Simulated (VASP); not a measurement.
# WS2 in VASP: single point with PBEsol+D4

Aim: the single point of WS2 with PBEsol+D4.

All numbers are computed with VASP 6.6.1; they aren't measurements. Logs are shortened: lines on timing, memory, paths and dates and some standing lists are left out, and cuts for length are marked.

## Step 1: The cell of the first run

The cell holds a slab with vacuum, 9 atoms: a = 5.423 Å, b = 5.423 Å, c = 32.640 Å, α = 90.00°, β = 90.00°, γ = 120.00°.

## Step 2: Single point, PBEsol+D4

The input, INCAR:

```
SYSTEM = WS2
  ALGO = Normal
  DIPOL = 0.5 0.5 0.614
  EDIFF = 1E-6
  ENCUT = 400
  GGA = PS
  GGA_COMPAT = .FALSE.
  IDIPOL = 3
  ISIF = 2
  ISMEAR = 0
  IVDW = 13
  LASPH = .TRUE.
  LCHARG = .FALSE.
  LDIPOL = .TRUE.
  LREAL = .FALSE.
  LWAVE = .FALSE.
  NBANDS = 49
  NELM = 120
  NELMDL = -8
  PREC = Accurate
  SIGMA = 0.04
```

The input, KPOINTS:

```
k-points
0
G
  9 9 1
  0 0 0
```

The input, POSCAR:

```
WS2
1.0
    0.0000000285      5.4225971897      0.0000000000
   -4.6961069351     -2.7112985702      0.0000000000
    0.0000000000      0.0000000000     32.6396809414
S W
6 3
Direct
    0.8333333333      0.1666666667      0.5659607585
    0.5000000000      0.5000000000      0.5660488193
    0.1666666667      0.8333333333      0.5663050322
    0.8333333333      0.1666666667      0.6628290158
    0.5000000000      0.5000000000      0.6627935496
    0.1666666667      0.8333333333      0.6626649691
    0.1664707407      0.4990463243      0.6146162090
    0.8325755836      0.8335292593      0.6146162090
    0.5009536757      0.1674244164      0.6146162090
```

Potentials or basis: VASP PAW PBE potentials, release 64 (S, W_sv).

Run with:

```
> cat potpaw_PBE.64/S/POTCAR potpaw_PBE.64/W_sv/POTCAR > POTCAR
> mpirun -np 1 vasp_std > vasp.out
```

OUTCAR:

```text
SYSTEM = WS2
   EDIFF = 1E-6
   ENCUT = 400
   GGA = PS
   ISIF = 2
   ISMEAR = 0
   IVDW = 13
   LASPH = .TRUE.
   LREAL = .FALSE.
   NELM = 120
   NELMDL = -8
   PREC = Accurate

 ion  position               nearest neighbor table
   1  0.833  0.167  0.566-   9 2.40   7 2.40   8 2.40
   2  0.500  0.500  0.566-   7 2.40   8 2.40   9 2.40
   3  0.167  0.833  0.566-   7 2.40   9 2.40   8 2.40
   4  0.833  0.167  0.663-   9 2.39   7 2.39   8 2.39
   5  0.500  0.500  0.663-   7 2.39   8 2.39   9 2.39
   6  0.167  0.833  0.663-   7 2.40   9 2.40   8 2.40
   7  0.166  0.499  0.615-   4 2.39   5 2.39   6 2.40   3 2.40   2 2.40   1 2.40   9 3.13   8 3.13
                             8 3.13   9 3.13   8 3.14   9 3.14
   8  0.833  0.834  0.615-   4 2.39   5 2.39   6 2.40   3 2.40   2 2.40   1 2.40   9 3.13   7 3.13
                             7 3.13   9 3.13   9 3.14   7 3.14
   9  0.501  0.167  0.615-   4 2.39   5 2.39   6 2.40   3 2.40   2 2.40   1 2.40   7 3.13   8 3.13
                             7 3.13   8 3.13   8 3.14   7 3.14

  LATTYP: Found a hexagonal cell.
 ALAT       =     5.4225971897
 C/A-ratio  =     6.0191970378

  Lattice vectors:

 A1 = (   0.0000000285,   5.4225971897,   0.0000000000)
 A2 = (  -4.6961069351,  -2.7112985702,   0.0000000000)
 A3 = (   0.0000000000,   0.0000000000,  32.6396809414)

Analysis of symmetry for initial positions (statically):
=====================================================================
 Subroutine PRICEL returns:
 Original cell was already a primitive cell.

 Routine SETGRP: Setting up the symmetry group for a
 hexagonal supercell.

 Subroutine GETGRP returns: Found  3 space group operations
 (whereof  1 operations were pure point group operations)
 out of a pool of 24 trial point group operations.

The static configuration has the point symmetry C_1 .
 The point group associated with its full space group is C_3 .

Analysis of symmetry for dynamics (positions and initial velocities):
=====================================================================
 Subroutine PRICEL returns:
 Original cell was already a primitive cell.

 Routine SETGRP: Setting up the symmetry group for a
 hexagonal supercell.

 Subroutine GETGRP returns: Found  3 space group operations
 (whereof  1 operations were pure point group operations)
 out of a pool of 24 trial point group operations.

The dynamic configuration has the point symmetry C_1 .
 The point group associated with its full space group is C_3 .

 Subroutine INISYM returns: Found  3 space group operations
 (whereof  1 operations are pure point group operations),
 and found     1 'primitive' translations

----------------------------------------------------------------------------------------

                                     Primitive cell

  volume of cell :     831.1726

  direct lattice vectors                    reciprocal lattice vectors
     0.000000029  5.422597190  0.000000000    -0.106471169  0.184413477  0.000000000
    -4.696106935 -2.711298570  0.000000000    -0.212942341  0.000000001  0.000000000
     0.000000000  0.000000000 32.639680941     0.000000000  0.000000000  0.030637554

  length of vectors
     5.422597190  5.422597190 32.639680941     0.212942341  0.212942341  0.030637554

  position of ions in fractional coordinates (direct lattice)
     0.833333333  0.166666667  0.565960758
     0.500000000  0.500000000  0.566048819
     0.166666667  0.833333333  0.566305032
     0.833333333  0.166666667  0.662829016
     0.500000000  0.500000000  0.662793550
     0.166666667  0.833333333  0.662664969
     0.166470741  0.499046324  0.614616209
     0.832575584  0.833529259  0.614616209
     0.500953676  0.167424416  0.614616209

  ion indices of the primitive-cell ions
   primitive index   ion index
                 1           1
                 2           2
                 3           3
                 4           4
                 5           5
                 6           6
                 7           7
                 8           8
                 9           9

----------------------------------------------------------------------------------------

 KPOINTS: k-points

Automatic generation of k-mesh.
 Grid dimensions read from file:
 generate k-points for:    9    9    1

 Generating k-lattice:

  Cartesian coordinates                     Fractional coordinates (reciprocal lattice)
    -0.011830130  0.020490386  0.000000000     0.111111111  0.000000000  0.000000000
    -0.023660260  0.000000000  0.000000000     0.000000000  0.111111111  0.000000000
     0.000000000  0.000000000  0.030637554     0.000000000  0.000000000  1.000000000

  Length of vectors
     0.023660260  0.023660260  0.030637554

  Shift w.r.t. Gamma in fractional coordinates (k-lattice)
     0.000000000  0.000000000  0.000000000

 Subroutine IBZKPT returns following result:
 ===========================================

 Found     15 irreducible k-points:

 Following reciprocal coordinates:
            Coordinates               Weight
  0.000000  0.000000  0.000000      1.000000
  0.111111 -0.000000  0.000000      6.000000
  0.222222 -0.000000  0.000000      6.000000
  0.333333  0.000000  0.000000      6.000000
  0.444444 -0.000000  0.000000      6.000000
  0.111111  0.111111  0.000000      6.000000
  0.222222  0.111111  0.000000      6.000000
 -0.222222  0.333333  0.000000      6.000000
  0.333333  0.111111  0.000000      6.000000
 -0.333333  0.444444  0.000000      6.000000
  0.444444  0.111111  0.000000      6.000000
  0.222222  0.222222  0.000000      6.000000
  0.333333  0.222222  0.000000      6.000000
 -0.333333 -0.444444  0.000000      6.000000
  0.333333  0.333333  0.000000      2.000000
   k-points           NKPTS =     15   k-points in BZ     NKDIM =     15   number of bands    NBANDS=     49
   number of dos      NEDOS =    301   number of ions     NIONS =      9
   total plane-waves  NPLWV = 279936
   dimension x,y,z NGX =    36 NGY =   36 NGZ =  216
   dimension x,y,z NGXF=    72 NGYF=   72 NGZF=  432
   ions per type =               6   3
   NGX,Y,Z   is equivalent  to a cutoff of  11.04, 11.04, 11.00 a.u.
   NGXF,Y,Z  is equivalent  to a cutoff of  22.07, 22.07, 22.00 a.u.
 SYSTEM =  WS2
   PREC   = accura    normal or accurate (medium, high low for compatibility)
   ISTART =      0    job   : 0-new  1-cont  2-samecut
   ICHARG =      2    charge: 1-file 2-atom 10-const
   ISPIN  =      1    spin polarized calculation?
   LNONCOLLINEAR =      F non collinear calculations
   LSORBIT =      F    spin-orbit coupling
   LASPH  =      T    aspherical Exc in radial PAW
   ENCUT  =  400.0 eV  29.40 Ry    5.42 a.u.   8.84  8.84 53.23*2*pi/ulx,y,z
   NELM   =    120;   NELMIN=  2; NELMDL= -8     # of ELM steps
   EDIFF  = 0.1E-05   stopping-criterion for ELM
   LREAL  =      F    real-space projection
   EDIFFG = 0.1E-04   stopping-criterion for IOM
   NSW    =      0    number of steps for IOM
   IBRION =     -1    ionic relax: 0-MD 1-quasi-New 2-CG
   NFREE  =      0    steps in history (QN), initial steepest desc. (CG)
   ISIF   =      2    stress and relaxation
   ISYM   =      2    0-nonsym 1-usesym 2-fastsym
   POTIM  = 0.5000    time-step for ionic-motion
   TEBEG  =    0.0;   TEEND  =   0.0 temperature during run
   PSTRESS=    0.0 pullay stress
   NELECT =      78.0000    total number of electrons
   NUPDOWN=      -1.0000    fix difference up-down
   EMIN   =  10.00;   EMAX   =-10.00  energy-range for DOS
   EFERMI =   0.00;   METHOD = LEGACY
   ISMEAR =     0;   SIGMA  =   0.04  broadening in eV -4-tet -1-fermi 0-gaus
   EFERMI_NEDOS =   21; number of points for ismear=-14 and -15
   IALGO  =     38    algorithm
   IMIX   =      4    mixing-type and parameters
     AMIX     =   0.40;   BMIX     =  1.00
     AMIX_MAG =   1.60;   BMIX_MAG =  1.00
  volume/ion in A,a.u.               =      92.35       623.23
  Fermi-wavevector in a.u.,A,eV,Ry     =   0.743948  1.405858  7.530263  0.553459
  Thomas-Fermi vector in A             =   1.839184
   LORBIT       =      0    0 simple, 1 ext, 2 COOP (PROOUT), +10 PAW based schemes
   GGA     = PS    functional components
   LHFCALC =     F    Hartree Fock is set to
   AEXX    =    0.0000 exact exchange contribution
   IVDW    =    13    specifies the selected vdW correction
   LEPSILON=     F    determine dielectric tensor
   LRPA    =     F    only Hartree local field effects (RPA)
 non-spin polarized calculation
 Gauss-broadening in eV      SIGMA  =   0.04
  energy-cutoff  :      400.00
  volume of cell :      831.17
 maximum number of plane-waves:     15159
   NGX = 17   NGY = 17   NGZ =107

 dipolmoment           0.000000      0.000000     -0.000269 electrons x Angstroem

 number of electron      78.0000026 magnetization

 dipolmoment           0.000000      0.000000      0.000957 electrons x Angstroem

 Free energy of the ion-electron system (eV)
  ---------------------------------------------------
  ext. energy  EPLUGINS =         0.00000000
  ---------------------------------------------------
  free energy    TOTEN  =       -75.73060645 eV

  energy without entropy =      -75.73060645  energy(sigma->0) =      -75.73060645

 E-fermi :  -2.9802     XC(G=0):  -2.4239

 val. band max:       -3.2899774108   @ k =   0.0000   0.0000   0.0000
 cond. band min:      -1.2930576216   @ k =   0.4444  -0.0000   0.0000
 fundamental gap:      1.9969197892
 Fermi energy:        -2.9802495871

 k-point     1 :       0.0000    0.0000    0.0000
  band No.  band energies     occupation
      1     -77.1900      2.00000
      2     -77.1659      2.00000
      3     -77.1659      2.00000
      4     -41.5636      2.00000
      5     -41.5548      2.00000
      6     -41.5212      2.00000
[... 41 lines left out ...]
     48       0.8455      0.00000
     49       0.9012      0.00000

 k-point     2 :       0.1111   -0.0000    0.0000
  band No.  band energies     occupation
      1     -77.1891      2.00000
      2     -77.1664      2.00000
      3     -77.1663      2.00000
      4     -41.5876      2.00000
      5     -41.5787      2.00000
      6     -41.4898      2.00000
[... 41 lines left out ...]
     48       0.6848      0.00000
     49       0.7555      0.00000

 k-point     3 :       0.2222   -0.0000    0.0000
  band No.  band energies     occupation
      1     -77.1867      2.00000
      2     -77.1680      2.00000
      3     -77.1671      2.00000
      4     -41.6203      2.00000
      5     -41.5885      2.00000
      6     -41.4659      2.00000
[... 41 lines left out ...]
     48       0.3895      0.00000
     49       0.5227      0.00000

 k-point     4 :       0.3333    0.0000    0.0000
  band No.  band energies     occupation
      1     -77.1830      2.00000
      2     -77.1708      2.00000
      3     -77.1680      2.00000
      4     -41.6450      2.00000
      5     -41.5702      2.00000
      6     -41.4533      2.00000
[... 509 lines left out ...]
     48       0.6494      0.00000
     49       1.1529      0.00000

 k-point    14 :      -0.3333   -0.4444    0.0000
  band No.  band energies     occupation
      1     -77.1773      2.00000
      2     -77.1735      2.00000
      3     -77.1710      2.00000
      4     -41.6136      2.00000
      5     -41.5620      2.00000
      6     -41.4995      2.00000
[... 41 lines left out ...]
     48       0.6494      0.00000
     49       1.1528      0.00000

 k-point    15 :       0.3333    0.3333    0.0000
  band No.  band energies     occupation
      1     -77.1741      2.00000
      2     -77.1740      2.00000
      3     -77.1736      2.00000
      4     -41.5650      2.00000
      5     -41.5641      2.00000
      6     -41.5596      2.00000
[... 41 lines left out ...]
     48       0.4484      0.00000
     49       1.3273      0.00000

------------------------ aborting loop because EDIFF is reached ----------------------------------------

 vacuum level on the upper side and lower side of the slab       (xc-potential included)        -0.059        -0.065

  DFT-D4 for vdW energy calculation

  Edisp (eV):   -1.57333

  FORCE on cell =-STRESS in cart. coord.  units (eV):
  Direction    XX          YY          ZZ          XY          YZ          ZX
  --------------------------------------------------------------------------------------
  -------------------------------------------------------------------------------------
  Total      -0.38921    -0.38921    -1.24266     0.00000     0.00000     0.00000
  in kB      -0.75025    -0.75025    -2.39536     0.00000     0.00000     0.00000
  external pressure =       -1.30 kB  Pullay stress =        0.00 kB

 VOLUME and BASIS-vectors are now :
 -----------------------------------------------------------------------------
  energy-cutoff  :      400.00
  volume of cell :      831.17
      direct lattice vectors                 reciprocal lattice vectors
     0.000000029  5.422597190  0.000000000    -0.106471169  0.184413477  0.000000000
    -4.696106935 -2.711298570  0.000000000    -0.212942341  0.000000001  0.000000000
     0.000000000  0.000000000 32.639680941     0.000000000  0.000000000  0.030637554

 POSITION                                       TOTAL-FORCE (eV/Angst)
 -----------------------------------------------------------------------------------
     -0.78268      4.06695     18.47278         0.000000     -0.000000      0.260889
     -2.34805      1.35565     18.47565         0.000000      0.000000      0.234941
     -3.91342     -1.35565     18.48402         0.000000     -0.000000      0.175652
     -0.78268      4.06695     21.63453         0.000000     -0.000000     -0.026356
     -2.34805      1.35565     21.63337         0.000000      0.000000     -0.023831
     -3.91342     -1.35565     21.62917         0.000000     -0.000000     -0.021711
     -2.34357     -0.45036     20.06088        -0.052282     -0.019815     -0.199861
     -3.91434      2.25478     20.06088         0.008981      0.055185     -0.199861
     -0.78624      2.26253     20.06088         0.043301     -0.035370     -0.199861
 -----------------------------------------------------------------------------------
    total drift:                                0.000002     -0.000001     -0.001076

  FREE ENERGIE OF THE ION-ELECTRON SYSTEM (eV)
  ---------------------------------------------------
  free  energy   TOTEN  =       -77.3039402217 eV

  energy  without entropy=      -77.3039402217  energy(sigma->0) =      -77.30394022

 vacuum level on the upper side and lower side of the slab         2.360         2.354
```

It took 30 min on 1 thread of Intel Xeon 8259CL, shared host; peak memory 0.75 GiB.

What came out:

```
Free energy                : -77.3039 eV
Largest force              : 0.261 eV/Å
Band gap on the k mesh     : 2.00 eV
Dispersion energy per atom : -0.175 eV
```

Forces in eV/Å, atoms in the order of the input:
```
S    0.000  0.000  0.261
S    0.000  0.000  0.235
S    0.000  0.000  0.176
S    0.000  0.000 -0.026
S    0.000  0.000 -0.024
S    0.000  0.000 -0.022
W   -0.052 -0.020 -0.200
W    0.009  0.055 -0.200
W    0.043 -0.035 -0.200
```

Caveat: the PAW data sets were made with another functional, which shifts forces and pressure a little; spin-orbit coupling is left out, which moves the levels of the heavy elements.
